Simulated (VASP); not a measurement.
# Mg in VASP: single point with PBE

Aim: the single point of Mg with PBE.

Program: VASP 6.6.1. These are calculated values, not measurements. Logs are shortened: lines on timing, memory, paths and dates and some standing lists are left out, and cuts for length are marked.

## (1) The cell of the first run

The cell holds a sublattice, 1 atom: a = 2.797 Å, b = 2.797 Å, c = 14.373 Å, α = 90.00°, β = 90.00°, γ = 120.00°.

## (2) Single point, PBE

INCAR

```
PREC = Accurate
ENCUT = 520
EDIFF = 1E-6
ISMEAR = 0
SIGMA = 0.1
LREAL = F
LASPH = T
NELM = 120
ALGO = Normal
ISIF = 2
LWAVE = F
LCHARG = F
GGA = PE
NBANDS = 7
GGA_COMPAT = F
```

KPOINTS

```
regular mesh
0
Gamma
  15 15 4
```

POSCAR

```
Mg
1.0
    2.7972656387      0.0000000000      0.0000000000
   -1.3986328194      2.4225031043      0.0000000000
    0.0000000000      0.0000000000     14.3726770000
Mg
1
Direct
    0.6666666700      0.3333333300      0.0000000000
```

Potentials or basis: VASP PAW PBE potentials, release 64 (Mg).

On the command line:

```
> cat potpaw_PBE.64/Mg/POTCAR > POTCAR
> mpirun -np 1 vasp_std > vasp.out
```

OUTCAR:

```text
PREC = Accurate
   ENCUT = 520
   EDIFF = 1E-6
   ISMEAR = 0
   LREAL = F
   LASPH = T
   NELM = 120
   ISIF = 2
   GGA = PE

 ion  position               nearest neighbor table
   1  0.667  0.333  0.000-

  LATTYP: Found a hexagonal cell.
 ALAT       =     2.7972656387
 C/A-ratio  =     5.1381165954

  Lattice vectors:

 A1 = (   2.7972656387,   0.0000000000,   0.0000000000)
 A2 = (  -1.3986328194,   2.4225031043,   0.0000000000)
 A3 = (   0.0000000000,   0.0000000000,  14.3726770000)

Analysis of symmetry for initial positions (statically):
=====================================================================
 Subroutine PRICEL returns:
 Original cell was already a primitive cell.

 Routine SETGRP: Setting up the symmetry group for a
 hexagonal supercell.

 Subroutine GETGRP returns: Found 24 space group operations
 (whereof 12 operations were pure point group operations)
 out of a pool of 24 trial point group operations.

The static configuration has the point symmetry D_3h.
 The point group associated with its full space group is D_6h.

Analysis of symmetry for dynamics (positions and initial velocities):
=====================================================================
 Subroutine PRICEL returns:
 Original cell was already a primitive cell.

 Routine SETGRP: Setting up the symmetry group for a
 hexagonal supercell.

 Subroutine GETGRP returns: Found 24 space group operations
 (whereof 12 operations were pure point group operations)
 out of a pool of 24 trial point group operations.

The dynamic configuration has the point symmetry D_3h.
 The point group associated with its full space group is D_6h.

 Subroutine INISYM returns: Found 24 space group operations
 (whereof 12 operations are pure point group operations),
 and found     1 'primitive' translations

----------------------------------------------------------------------------------------

                                     Primitive cell

  volume of cell :      97.3948

  direct lattice vectors                    reciprocal lattice vectors
     2.797265639  0.000000000  0.000000000     0.357491969  0.206398084  0.000000000
    -1.398632819  2.422503104  0.000000000     0.000000000  0.412796169  0.000000000
     0.000000000  0.000000000 14.372677000     0.000000000  0.000000000  0.069576461

  length of vectors
     2.797265639  2.797265639 14.372677000     0.412796169  0.412796169  0.069576461

  position of ions in fractional coordinates (direct lattice)
     0.666666670  0.333333330  0.000000000

  ion indices of the primitive-cell ions
   primitive index   ion index
                 1           1

----------------------------------------------------------------------------------------

 KPOINTS: regular mesh

Automatic generation of k-mesh.
 Grid dimensions read from file:
 generate k-points for:   15   15    4

 Generating k-lattice:

  Cartesian coordinates                     Fractional coordinates (reciprocal lattice)
     0.023832798  0.013759872  0.000000000     0.066666667  0.000000000  0.000000000
     0.000000000  0.027519745  0.000000000     0.000000000  0.066666667  0.000000000
     0.000000000  0.000000000  0.017394115     0.000000000  0.000000000  0.250000000

  Length of vectors
     0.027519745  0.027519745  0.017394115

  Shift w.r.t. Gamma in fractional coordinates (k-lattice)
     0.000000000  0.000000000  0.000000000

 Subroutine IBZKPT returns following result:
 ===========================================

 Found     81 irreducible k-points:

 Following reciprocal coordinates:
            Coordinates               Weight
  0.000000  0.000000  0.000000      1.000000
  0.066667  0.000000  0.000000      6.000000
  0.133333  0.000000  0.000000      6.000000
  0.200000  0.000000  0.000000      6.000000
  0.266667  0.000000  0.000000      6.000000
  0.333333  0.000000  0.000000      6.000000
[... 16 lines left out ...]
  0.333333  0.200000  0.000000     12.000000
  0.400000  0.200000  0.000000      6.000000
 [... further k-points ...]
   k-points           NKPTS =     81   k-points in BZ     NKDIM =     81   number of bands    NBANDS=      7
   number of dos      NEDOS =    301   number of ions     NIONS =      1
   total plane-waves  NPLWV =  62208
   dimension x,y,z NGX =    24 NGY =   24 NGZ =  108
   dimension x,y,z NGXF=    48 NGYF=   48 NGZF=  216
   ions per type =               1
   NGX,Y,Z   is equivalent  to a cutoff of  14.26, 14.26, 12.49 a.u.
   NGXF,Y,Z  is equivalent  to a cutoff of  28.53, 28.53, 24.98 a.u.
 SYSTEM =  unknown system
   PREC   = accura    normal or accurate (medium, high low for compatibility)
   ISTART =      0    job   : 0-new  1-cont  2-samecut
   ICHARG =      2    charge: 1-file 2-atom 10-const
   ISPIN  =      1    spin polarized calculation?
   LNONCOLLINEAR =      F non collinear calculations
   LSORBIT =      F    spin-orbit coupling
   LASPH  =      T    aspherical Exc in radial PAW
   ENCUT  =  520.0 eV  38.22 Ry    6.18 a.u.   5.20  5.20 26.72*2*pi/ulx,y,z
   NELM   =    120;   NELMIN=  2; NELMDL= -5     # of ELM steps
   EDIFF  = 0.1E-05   stopping-criterion for ELM
   LREAL  =      F    real-space projection
   EDIFFG = 0.1E-04   stopping-criterion for IOM
   NSW    =      0    number of steps for IOM
   IBRION =     -1    ionic relax: 0-MD 1-quasi-New 2-CG
   NFREE  =      0    steps in history (QN), initial steepest desc. (CG)
   ISIF   =      2    stress and relaxation
   ISYM   =      2    0-nonsym 1-usesym 2-fastsym
   POTIM  = 0.5000    time-step for ionic-motion
   TEBEG  =    0.0;   TEEND  =   0.0 temperature during run
   PSTRESS=    0.0 pullay stress
   NELECT =       2.0000    total number of electrons
   NUPDOWN=      -1.0000    fix difference up-down
   EMIN   =  10.00;   EMAX   =-10.00  energy-range for DOS
   EFERMI =   0.00;   METHOD = LEGACY
   ISMEAR =     0;   SIGMA  =   0.10  broadening in eV -4-tet -1-fermi 0-gaus
   EFERMI_NEDOS =   21; number of points for ismear=-14 and -15
   IALGO  =     38    algorithm
   IMIX   =      4    mixing-type and parameters
     AMIX     =   0.40;   BMIX     =  1.00
     AMIX_MAG =   1.60;   BMIX_MAG =  1.00
  volume/ion in A,a.u.               =      97.39       657.25
  Fermi-wavevector in a.u.,A,eV,Ry     =   0.448304  0.847172  2.734455  0.200977
  Thomas-Fermi vector in A             =   1.427711
   LORBIT       =      0    0 simple, 1 ext, 2 COOP (PROOUT), +10 PAW based schemes
   GGA     = PE    functional components
   LHFCALC =     F    Hartree Fock is set to
   AEXX    =    0.0000 exact exchange contribution
   IVDW    =     0    specifies the selected vdW correction
   LEPSILON=     F    determine dielectric tensor
   LRPA    =     F    only Hartree local field effects (RPA)
 non-spin polarized calculation
 Gauss-broadening in eV      SIGMA  =   0.10
  energy-cutoff  :      520.00
  volume of cell :       97.39
 maximum number of plane-waves:      2650
 NGX is ok and might be reduce to    24
   NGX = 11   NGY = 11   NGZ = 53

 number of electron       2.0000000 magnetization

 Free energy of the ion-electron system (eV)
  ---------------------------------------------------
  ext. energy  EPLUGINS =         0.00000000
  ---------------------------------------------------
  free energy    TOTEN  =        -0.74272415 eV

  energy without entropy =       -0.73688535  energy(sigma->0) =       -0.73980475

 E-fermi :  -2.2736     XC(G=0):  -2.9588

 val. band max:       -2.3634340031   @ k =   0.4000   0.1333   0.0000
 cond. band min:      -2.2663976562   @ k =   0.1333   0.0667   0.5000
 fundamental gap:      0.0970363469
 Fermi energy:        -2.2735598014

 k-point     1 :       0.0000    0.0000    0.0000
  band No.  band energies     occupation
      1      -7.8264      2.00000
      2      -3.0218      2.00000
      3       0.3691      0.00000
      4       1.7078      0.00000
      5       1.9304      0.00000
      6       4.8899      0.00000
      7       4.9775      0.00000

 k-point     2 :       0.0667    0.0000    0.0000
  band No.  band energies     occupation
      1      -7.7122      2.00000
      2      -2.9139      2.00000
      3       0.4819      0.00000
      4       1.8202      0.00000
      5       2.0433      0.00000
      6       4.9996      0.00000
      7       5.0888      0.00000

 k-point     3 :       0.1333    0.0000    0.0000
  band No.  band energies     occupation
      1      -7.3712      2.00000
      2      -2.5901      1.99999
      3       0.8196      0.00000
      4       2.1576      0.00000
      5       2.3811      0.00000
      6       5.3251      0.00000
      7       5.4226      0.00000

 k-point     4 :       0.2000    0.0000    0.0000
  band No.  band energies     occupation
      1      -6.8075      2.00000
      2      -2.0502      0.00159
      3       1.3792      0.00000
      4       2.7198      0.00000
      5       2.9406      0.00000
      6       5.8318      0.00000
      7       5.9788      0.00000

 k-point     5 :       0.2667    0.0000    0.0000
  band No.  band energies     occupation
      1      -6.0284      2.00000
      2      -1.2941      0.00000
      3       2.1477      0.00000
      4       3.5070      0.00000
      5       3.6960      0.00000
      6       5.0745      0.00000
      7       6.7293      0.00000
[... 161 lines left out ...]
 k-point    22 :       0.2667    0.2000    0.0000
  band No.  band energies     occupation
      1      -3.7739      2.00000
      2       0.9776      0.00000
      3       2.2382      0.00000
      4       4.1446      0.00000
      5       5.3702      0.00000
      6       5.8675      0.00000
      7       6.4618      0.00000

 k-point    23 :       0.3333    0.2000    0.0000
  band No.  band energies     occupation
      1      -2.5764      1.99998
      2       0.6951      0.00000
      3       2.2767      0.00000
      4       4.3381      0.00000
      5       5.5285      0.00000
      6       6.2127      0.00000
      7       7.2249      0.00000

 k-point    24 :       0.4000    0.2000    0.0000
  band No.  band energies     occupation
      1      -1.6727      0.00000
      2      -0.3364      0.00000
      3       3.7231      0.00000
      4       3.8677      0.00000
      5       4.2906      0.00000
      6       7.4873      0.00000
      7       7.8685      0.00000

 [... further k-points ...]

------------------------ aborting loop because EDIFF is reached ----------------------------------------

  FORCE on cell =-STRESS in cart. coord.  units (eV):
  Direction    XX          YY          ZZ          XY          YZ          ZX
  --------------------------------------------------------------------------------------
  -------------------------------------------------------------------------------------
  Total        2.1141242      2.1141242     -0.0004631     -0.0000000      0.0000000      0.0000000
  in kB       34.7780612     34.7780612     -0.0076176     -0.0000000      0.0000000      0.0000000
  external PRESSURE =      23.1828349 kB  Pullay stress =       0.0000000 kB

 VOLUME and BASIS-vectors are now :
 -----------------------------------------------------------------------------
  energy-cutoff  :      520.00
  volume of cell :       97.39
      direct lattice vectors                 reciprocal lattice vectors
     2.797265639  0.000000000  0.000000000     0.357491969  0.206398084  0.000000000
    -1.398632819  2.422503104  0.000000000     0.000000000  0.412796169  0.000000000
     0.000000000  0.000000000 14.372677000     0.000000000  0.000000000  0.069576461

 POSITION                                       TOTAL-FORCE (eV/Angst)
 -----------------------------------------------------------------------------------
      1.39863      0.80750      0.00000         0.000000      0.000000      0.000000
 -----------------------------------------------------------------------------------
    total drift:                                0.000000     -0.000000     -0.000000

  FREE ENERGIE OF THE ION-ELECTRON SYSTEM (eV)
  ---------------------------------------------------
  free  energy   TOTEN  =        -0.7427241462 eV

  energy  without entropy=       -0.7368853546  energy(sigma->0) =       -0.73980475
```

Wall time 51 s (1 thread of AMD EPYC 7R13 (Zen 3), shared host); peak memory 0.23 GiB.

What came out:

```yaml
Free_energy: -0.7427 eV
Pressure: 2.3 GPa
Band_gap_on_the_k_mesh: zero (bands 1 and 2 overlap by 2.54 eV)
```

Stress tensor (GPa, compression positive):
```
3.48 0.00 0.00
0.00 3.48 0.00
0.00 0.00 0.00
```

The gap in the log of VASP goes by the Fermi energy; the results here count the filled bands.